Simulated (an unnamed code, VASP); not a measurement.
## Al3Ni2 in VASP and in the unnamed code

```
Al Ni
1.0
     6.63281    0.00000    0.00000
     0.00000    6.63281    0.00000
     0.00000    0.00000    3.33220
Al Ni
6 4
Direct
  0.00000 0.00000 0.00000
  0.50000 0.50000 0.00000
  0.18000 0.68000 0.50000
  0.32000 0.18000 0.50000
  0.82000 0.32000 0.50000
  0.68000 0.82000 0.50000
  0.38000 0.88000 0.00000
  0.12000 0.38000 0.00000
  0.62000 0.12000 0.00000
  0.88000 0.62000 0.00000
```

Alike in both runs: task relaxation of cell and atoms; functional PBE; k mesh 4 × 4 × 6; occupations gaussian, width 0.1 eV; no spin polarisation.

|  | VASP | unnamed code |
| --- | --- | --- |
| version | VASP 6.6.1 | unnamed code |
| potentials or method | VASP PAW PBE potentials, release 64 (Al, Ni), cutoff 600 eV | scalar-relativistic, plane waves, PAW |
| valence electrons in the cell | 58 | 90 |

```csv
,VASP,unnamed code,unnamed code less VASP
"gap on the k mesh at the Fermi level, each at its own relaxed structure (eV)",none,none,-
relaxed volume (Å³/atom),13.31,13.35,+0.046
relaxed length of the cell vector where the two differ most (Å),3.013,3.026,+0.0125
```

A gap of «none» marks a metal or a gap that the smearing closes. VASP's potentials hold 58 valence electrons a cell and the unnamed code's 90, so a difference there can come from the potentials and not from the codes.

Run times:

- unnamed code: 208 s of wall time on 1 thread (processor not recorded), started by `dft run input.yaml --threads 1 --pin off --max-ram 2560MiB --backend cpu --events-out ev --progress --plain --runs-dir out`.

Each time is that of a single run on a host shared with other jobs, which can slow it. The unnamed code's time covers its whole relaxation, of 6 steps. The unnamed code was a development build. These times show the scale of the cost.
